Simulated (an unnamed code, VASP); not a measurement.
Two plane-wave programs on PtSe2

The input INCAR:

```
SYSTEM = PtSe2
PREC = Accurate ; ENCUT = 600
EDIFF = 1E-6 ; ISMEAR = -1
SIGMA = 0.05 ; LREAL = .FALSE.
LASPH = .TRUE. ; NELM = 60
ALGO = Normal ; ISIF = 3
LWAVE = .FALSE. ; LCHARG = .FALSE.
GGA = PE ; IBRION = 2
NSW = 60 ; EDIFFG = -0.01
```

The input KPOINTS:

```
Automatic mesh
0
G
  8 8 5
  0 0 0
```

File POSCAR:

```
PtSe2
1.0
    3.7240000000      0.0000000000      0.0000000000
   -1.8620000000      3.2250786037      0.0000000000
    0.0000000000      0.0000000000      5.0620000000
Pt Se
1 2
Direct
    0.0000000000      0.0000000000      0.0000000000
    0.6666666667      0.3333333333      0.7500000000
    0.3333333333      0.6666666667      0.2500000000
```

The input input.yaml:

```yaml
crystal:
  lattice:
    - [3.724, 0.0, 0.0]
    - [-1.862, 3.2250786037, 0.0]
    - [0.0, 0.0, 5.062]
  atoms:
    - { symbol: Pt, position: [0.0, 0.0, 0.0] }
    - { symbol: Se, position: [0.6666666667, 0.3333333333, 0.75] }
    - { symbol: Se, position: [0.3333333333, 0.6666666667, 0.25] }
hamiltonian:
  xc: pbe
  pseudopotentials: { kind: paw }
kpoints:
  mp_grid: { grid: [8, 8, 5] }
scf:
  occupations: { method: fermi_dirac, width: 0.05 }
output:
  forces: true
  stress: true
relax:
  f_tol: 0.01
  max_steps: 40
  cell: { stress_tol: 0.05 }
```

Alike in both runs: task relaxation of cell and atoms; functional PBE; k mesh 8 × 8 × 5; occupations fermi-dirac, width 0.05 eV; no spin polarisation.

|  | VASP | unnamed code |
| --- | --- | --- |
| version | VASP 6.6.1 | unnamed code |
| potentials or method | VASP PAW PBE potentials, release 64 (Pt, Se) | unnamed-code PAW |
| plane-wave cutoff (eV) | 600 | 420 |
| valence electrons in the cell | 22 | 50 |

|  | VASP | unnamed code | unnamed code less VASP |
| --- | --- | --- | --- |
| relaxed volume (Å³/atom) | 26.22 | 26.62 | +0.397 |
| relaxed cell length with the largest relative difference (Å) | 6.455 | 6.553 | +0.0977 |

VASP's potentials hold 22 valence electrons a cell and the unnamed code's 50, so a difference there can come from the potentials and not from the codes.

Neither program's run includes spin-orbit coupling. Noted on VASP's run: the volume moved by over 15 %. Noted on the unnamed code's run: the volume moved by over 15 %; odd divisions of the mesh miss points on the zone boundary, where band edges often lie, so the gap on the mesh can be too wide; the plane-wave basis is chosen anew once the cell has moved, so the energies of steps on either side of that aren't comparable.

How long it took:

- unnamed code: 50 s of wall time on 2 threads of an Intel Xeon Platinum 8259CL (Skylake/Cascade Lake), started by `dft run input.yaml --threads 2 --pin off --max-ram 5632MiB --backend cpu --events-out ev --progress --plain --runs-dir out`.

Each time is that of a single run on a host shared with other jobs, which can slow it. The unnamed code's time covers its whole relaxation, of 20 steps. The unnamed code was a development build.
